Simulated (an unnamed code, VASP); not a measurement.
Au: VASP beside the unnamed code

The input INCAR:

```
SYSTEM = Au
PREC = Accurate ; ENCUT = 500
EDIFF = 1E-7 ; ISMEAR = 0
SIGMA = 0.1 ; LREAL = .False.
LASPH = .True. ; NELM = 120
ALGO = Normal ; ISIF = 3
LWAVE = .False. ; LCHARG = .False.
GGA = PE ; IBRION = 2
NSW = 90 ; EDIFFG = -0.0325
GGA_COMPAT = .False. ; NELMIN = 4
```

File KPOINTS:

```
Automatic mesh
0
Gamma
  6 6 6
  0 0 0
```

Contents of POSCAR:

```
Au
1.0
    4.0615496088      0.0000000000      0.0000000000
    0.0000000000      4.0615496088      0.0000000000
    0.0000000000      0.0000000000      4.0615496088
Au
3
Direct
    0.0000000000      0.5000000000      0.5000000000
    0.5000000000      0.0000000000      0.5000000000
    0.5000000000      0.5000000000      0.0000000000
```

Input for the unnamed code:

```yaml
crystal:
  lattice:
    - [4.0615496088, 0.0, 0.0]
    - [0.0, 4.0615496088, 0.0]
    - [0.0, 0.0, 4.0615496088]
  atoms:
    - { symbol: Au, position: [0.0, 0.5, 0.5] }
    - { symbol: Au, position: [0.5, 0.0, 0.5] }
    - { symbol: Au, position: [0.5, 0.5, 0.0] }
basis:
  ecutwfc: 420
kpoints:
  mp_grid: { grid: [6, 6, 6] }
hamiltonian:
  xc: pbe
scf:
  occupations: { method: gaussian, width: 0.1 }
output:
  forces: true
  stress: true
  eigenvalues: true
relax:
  adjacent_minimum: "off"
  f_tol: 0.0325
  max_steps: 70
  cell: { stress_tol: 0.24 }
```

Alike in both runs: task relaxation of cell and atoms; functional PBE; k mesh 6 × 6 × 6; occupations gaussian, width 0.1 eV; no spin polarisation.

|  | VASP | unnamed code |
| --- | --- | --- |
| version | VASP 6.6.1 | unnamed code |
| potentials or method | VASP PAW PBE potentials, release 64 (Au), cutoff 500 eV | scalar-relativistic, plane waves, PAW |
| valence electrons in the cell | 33 | 57 |

```csv
,VASP,unnamed code,unnamed code less VASP
"gap on the k mesh at the Fermi level, each at its own relaxed structure (eV)",none,none,-
relaxed volume (Å³/atom),21.03,21.02,-0.015
relaxed cell length with the largest relative difference (Å),3.981,3.980,-0.0010
```

A gap of «none» marks a metal or a gap that the smearing closes. VASP's potentials hold 33 valence electrons a cell and the unnamed code's 57, so a difference there can come from the potentials and not from the codes.

Spin-orbit coupling is off throughout.

Run times:

- unnamed code: 4.6 s of wall time on 2 threads of an Intel Xeon Platinum 8488C (Sapphire Rapids), started by `dft run input.yaml --threads 2 --pin off --max-ram 5120MiB --backend cpu --events-out ev --progress --plain --runs-dir out`.

Each time is that of a single run on a shared host, so it is rough. The unnamed code's time covers its whole relaxation, of 5 steps. The unnamed code was a development build.
